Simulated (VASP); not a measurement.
Input of a VASP 6.6.1 run:

INCAR

```
SYSTEM = Be3TeSe2
PREC = Accurate
ENCUT = 600
EDIFF = 1E-6
ISMEAR = 0
SIGMA = 0.15
LREAL = .FALSE.
LASPH = .TRUE.
NELM = 120
ALGO = Normal
ISIF = 2
LWAVE = .FALSE.
LCHARG = .FALSE.
GGA = PE
NBANDS = 21
GGA_COMPAT = .FALSE.
```

KPOINTS

```
Automatic mesh
0
G
  3 3 2
  0 0 0
```

The input POSCAR:

```
Be3TeSe2
1.0
    3.7507863668     -0.0000000024      0.0000000000
   -1.8753931813      3.2482762790      0.0000000000
    0.0000000000      0.0000000000     10.0006638149
Be Te Se
3 1 2
Direct
    0.3333333333      0.6666666667      0.5820164272
    0.6666666667      0.3333333333      0.4179835728
    0.0000000000      0.0000000000      0.5000000000
    0.0000000000      0.0000000000      0.0000000000
    0.3333333333      0.6666666667      0.3524807423
    0.6666666667      0.3333333333      0.6475192577
```

Potentials or basis: VASP PAW PBE potentials, release 64 (Be, Te, Se).

Run with:

```console
$ cat potpaw_PBE.64/Be/POTCAR potpaw_PBE.64/Te/POTCAR potpaw_PBE.64/Se/POTCAR > POTCAR
$ mpirun -np 1 vasp_std > vasp.out
```

(1) Predict the largest force.

(2) Predict the band gap on the k mesh.

(3) What does it give for the pressure?

## Answers

(1) 0.021 eV/Å.

(2) 0.30 eV, indirect (least direct gap 0.49 eV).

(3) 0.1 GPa.

Caveat: the k points lie up to 0.64 Å⁻¹ apart; spin-orbit coupling is left out, which moves the levels of the heavy elements; this functional lacks dispersion, which binds the layers, so the pressure and a relaxed spacing across them are unreliable.

The PBE single point behind this (6 atoms in its input) needed 26 s of wall time on one MPI rank of Intel Xeon Platinum 8488C (Sapphire Rapids). The host was shared with other jobs, which can slow a run.
